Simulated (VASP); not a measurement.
# TiGe2 (Fddd) in VASP: single point with LDA

Aim: the single point of TiGe2 with LDA.

Everything below comes from runs of VASP 6.6.1. Logs are shortened: lines on timing, memory, paths and dates and some standing lists are left out, and cuts for length are marked.

### Step 1. The cell of the first run

It takes space group Fddd (No. 70, orthorhombic). The conventional cell has a = 4.782 Å, b = 8.146 Å, c = 8.453 Å, α = 90.00°, β = 90.00°, γ = 90.00°. Ti (site symmetry 222) has 10 Ge at 2.52 to 2.75 Å and 4 Ti at 3.17 Å within 3.3 Å. Within 3.3 Å of Ge (site symmetry 2) lie 5 Ti at 2.52 to 2.75 Å and 9 Ge at 2.53 to 3.17 Å.

### Step 2. Single point, LDA (13.72 Å³/atom)

The input, INCAR:

```
SYSTEM = TiGe2
PREC = Accurate
ENCUT = 500
EDIFF = 1E-6
ISMEAR = 0
SIGMA = 0.1
LREAL = .FALSE.
LASPH = .TRUE.
NELM = 120
ALGO = Normal
ISIF = 2
LWAVE = .FALSE.
LCHARG = .FALSE.
NBANDS = 49
GGA_COMPAT = .FALSE.
```

The input, KPOINTS:

```
regular mesh
0
G
  10 10 10
  0 0 0
```

The input, POSCAR:

```
TiGe2
1.0
    0.0000000000      4.0730319259      4.2263951761
    2.3908210187      0.0000000000      4.2263951761
    2.3908210187      4.0730319259      0.0000000000
Ti Ge
2 4
Direct
    0.7500000000      0.7500000000      0.7500000000
    0.5000000000      0.5000000000      0.5000000000
    0.0821583721      0.4178416279      0.0821583721
    0.1678416279      0.8321583721      0.1678416279
    0.8321583721      0.1678416279      0.8321583721
    0.4178416279      0.0821583721      0.4178416279
```

Potentials or basis: VASP PAW LDA potentials, release 64 (Ti_sv, Ge_d).

Started as:

```
$ cat potpaw_LDA.64/Ti_sv/POTCAR potpaw_LDA.64/Ge_d/POTCAR > POTCAR
$ mpirun -np 1 vasp_std > vasp.out
```

OUTCAR:

```text
SYSTEM = TiGe2
   PREC = Accurate
   ENCUT = 500
   EDIFF = 1E-6
   ISMEAR = 0
   LREAL = .FALSE.
   LASPH = .TRUE.
   NELM = 120
   ISIF = 2

 ion  position               nearest neighbor table
   1  0.750  0.750  0.750-   4 2.52   5 2.52   5 2.52   4 2.52   6 2.71   3 2.71   6 2.75   6 2.75
                             3 2.75   3 2.75
   2  0.500  0.500  0.500-   6 2.52   3 2.52   3 2.52   6 2.52   5 2.71   4 2.71   4 2.75   4 2.75
                             5 2.75   5 2.75
   3  0.082  0.418  0.082-   2 2.52   2 2.52   4 2.53   4 2.53   1 2.71   6 2.73   6 2.74   6 2.74
                             1 2.75   1 2.75
   4  0.168  0.832  0.168-   1 2.52   1 2.52   3 2.53   3 2.53   2 2.71   5 2.73   5 2.74   5 2.74
                             2 2.75   2 2.75
   5  0.832  0.168  0.832-   1 2.52   1 2.52   6 2.53   6 2.53   2 2.71   4 2.73   4 2.74   4 2.74
                             2 2.75   2 2.75
   6  0.418  0.082  0.418-   2 2.52   2 2.52   5 2.53   5 2.53   1 2.71   3 2.73   3 2.74   3 2.74
                             1 2.75   1 2.75

  LATTYP: Found a face centered orthorhombic cell.
 ALAT       =     4.7816420374
 B/A-ratio  =     1.7036122295
 C/A-ratio  =     1.7677589176

  Lattice vectors:

 A1 = (   0.0000000000,   4.0730319259,   4.2263951761)
 A2 = (   2.3908210187,   0.0000000000,   4.2263951761)
 A3 = (   2.3908210187,   4.0730319259,   0.0000000000)

Analysis of symmetry for initial positions (statically):
=====================================================================
 Subroutine PRICEL returns:
 Original cell was already a primitive cell.

 Routine SETGRP: Setting up the symmetry group for a
 face centered orthorhombic supercell.

 Subroutine GETGRP returns: Found  8 space group operations
 (whereof  4 operations were pure point group operations)
 out of a pool of  8 trial point group operations.

The static configuration has the point symmetry D_2 .
 The point group associated with its full space group is D_2h.

Analysis of symmetry for dynamics (positions and initial velocities):
=====================================================================
 Subroutine PRICEL returns:
 Original cell was already a primitive cell.

 Routine SETGRP: Setting up the symmetry group for a
 face centered orthorhombic supercell.

 Subroutine GETGRP returns: Found  8 space group operations
 (whereof  4 operations were pure point group operations)
 out of a pool of  8 trial point group operations.

The dynamic configuration has the point symmetry D_2 .
[... 112 lines left out ...]
   IBRION =     -1    ionic relax: 0-MD 1-quasi-New 2-CG
   NFREE  =      0    steps in history (QN), initial steepest desc. (CG)
   ISIF   =      2    stress and relaxation
   ISYM   =      2    0-nonsym 1-usesym 2-fastsym
   POTIM  = 0.5000    time-step for ionic-motion
   TEBEG  =    0.0;   TEEND  =   0.0 temperature during run
   PSTRESS=    0.0 pullay stress
   NELECT =      80.0000    total number of electrons
   NUPDOWN=      -1.0000    fix difference up-down
   EMIN   =  10.00;   EMAX   =-10.00  energy-range for DOS
   EFERMI =   0.00;   METHOD = LEGACY
   ISMEAR =     0;   SIGMA  =   0.10  broadening in eV -4-tet -1-fermi 0-gaus
   EFERMI_NEDOS =   21; number of points for ismear=-14 and -15
   IALGO  =     38    algorithm
   IMIX   =      4    mixing-type and parameters
     AMIX     =   0.40;   BMIX     =  1.00
     AMIX_MAG =   1.60;   BMIX_MAG =  1.00
  volume/ion in A,a.u.               =      13.72        92.58
  Fermi-wavevector in a.u.,A,eV,Ry     =   1.621623  3.064423 35.778702  2.629660
  Thomas-Fermi vector in A             =   2.715369
   LORBIT       =      0    0 simple, 1 ext, 2 COOP (PROOUT), +10 PAW based schemes
   GGA     = CA    functional components
   LHFCALC =     F    Hartree Fock is set to
   AEXX    =    0.0000 exact exchange contribution
   IVDW    =     0    specifies the selected vdW correction
   LEPSILON=     F    determine dielectric tensor
   LRPA    =     F    only Hartree local field effects (RPA)
 non-spin polarized calculation
 Gauss-broadening in eV      SIGMA  =   0.10
  energy-cutoff  :      500.00
  volume of cell :       82.31
 maximum number of plane-waves:      2114
 NGX is ok and might be reduce to    48

 number of electron      80.0000025 magnetization

 Free energy of the ion-electron system (eV)
  ---------------------------------------------------
  ext. energy  EPLUGINS =         0.00000000
  ---------------------------------------------------
  free energy    TOTEN  =       -40.67630174 eV

  energy without entropy =      -40.66728170  energy(sigma->0) =      -40.67179172

 E-fermi :  10.1833     XC(G=0): -13.1873

 val. band max:       10.1717622503   @ k =  -0.1000   0.1000   0.2000
 cond. band min:      10.1876025339   @ k =  -0.4000   0.3000   0.3000
 fundamental gap:      0.0158402836
 Fermi energy:        10.1832827547

 k-point     1 :       0.0000    0.0000    0.0000
  band No.  band energies     occupation
      1     -45.4408      2.00000
      2     -45.4057      2.00000
      3     -22.2649      2.00000
      4     -22.2206      2.00000
      5     -22.1660      2.00000
      6     -22.1465      2.00000
[... 1237 lines left out ...]
     48      14.2872      0.00000
     49      14.5782      0.00000

 [... further k-points ...]

------------------------ aborting loop because EDIFF is reached ----------------------------------------

  FORCE on cell =-STRESS in cart. coord.  units (eV):
  Direction    XX          YY          ZZ          XY          YZ          ZX
  --------------------------------------------------------------------------------------
  -------------------------------------------------------------------------------------
  Total        8.0650765      8.0369460      8.1441122      0.0000000      0.0000000      0.0000000
  in kB      156.9835317    156.4359828    158.5219302      0.0000000      0.0000000      0.0000000
  external PRESSURE =     157.3138149 kB  Pullay stress =       0.0000000 kB

 VOLUME and BASIS-vectors are now :
 -----------------------------------------------------------------------------
  energy-cutoff  :      500.00
  volume of cell :       82.31
      direct lattice vectors                 reciprocal lattice vectors
     0.000000000  4.073031926  4.226395176    -0.209133179  0.122758674  0.118304129
     2.390821019  0.000000000  4.226395176     0.209133179 -0.122758674  0.118304129
     2.390821019  4.073031926  0.000000000     0.209133179  0.122758674 -0.118304129

 POSITION                                       TOTAL-FORCE (eV/Angst)
 -----------------------------------------------------------------------------------
      3.58623      6.10955      6.33959        -0.000000     -0.000000     -0.000000
      2.39082      4.07303      4.22640         0.000000      0.000000      0.000000
      1.19541      0.66927      2.11320         0.000000      0.008355     -0.000000
      2.39082      1.36725      4.22640        -0.000000     -0.008355      0.000000
      2.39082      6.77882      4.22640        -0.000000      0.008355      0.000000
      1.19541      3.40376      2.11320         0.000000     -0.008355     -0.000000
 -----------------------------------------------------------------------------------
    total drift:                               -0.000000     -0.000000      0.000000

  FREE ENERGIE OF THE ION-ELECTRON SYSTEM (eV)
  ---------------------------------------------------
  free  energy   TOTEN  =       -40.6763017411 eV

  energy  without entropy=      -40.6672817023  energy(sigma->0) =      -40.67179172
```

It took 17 min on 1 thread of Oxide Virtual Turin-like, shared host; peak memory 0.53 GiB.

What came out:

* Free energy: -40.6763 eV
* Pressure: 15.7 GPa
* Largest force: 0.008 eV/Å
* Band gap on the k mesh: zero (bands 40 and 41 overlap by 2.00 eV)

Forces in eV/Å, atoms in the order of the input:
```
Ti   0.000  0.000  0.000
Ti   0.000  0.000  0.000
Ge   0.000  0.008  0.000
Ge   0.000 -0.008  0.000
Ge   0.000  0.008  0.000
Ge   0.000 -0.008  0.000
```

Stress tensor (GPa, compression positive):
```
15.70  0.00  0.00
 0.00 15.64  0.00
 0.00  0.00 15.85
```

Levels at points of the mesh, in eV from the Fermi level:
```csv
k point,band 36,band 37,band 38,band 39,band 40,band 41,band 42,band 43,band 44,band 45
"(0.00, 0.00, 0.00)",-2.81,-2.26,-1.98,-1.75,-1.46,-1.04,1.94,2.99,3.05,3.45
"(0.50, 0.00, 0.00)",-2.65,-2.06,-1.23,-0.05,0.22,1.09,1.48,1.80,2.27,2.45
"(0.50, 0.50, 0.00)",-3.16,-1.64,-1.64,-1.03,-1.03,0.89,0.89,3.37,3.37,3.44
"(0.50, 0.00, 0.50)",-2.58,-2.52,-2.52,-0.95,-0.95,1.37,1.37,2.97,2.97,3.35
"(0.00, 0.50, 0.50)",-1.58,-1.34,-1.34,-0.62,-0.62,1.04,1.04,2.20,2.20,2.80
```

Caveat: the cell stands under pressure.
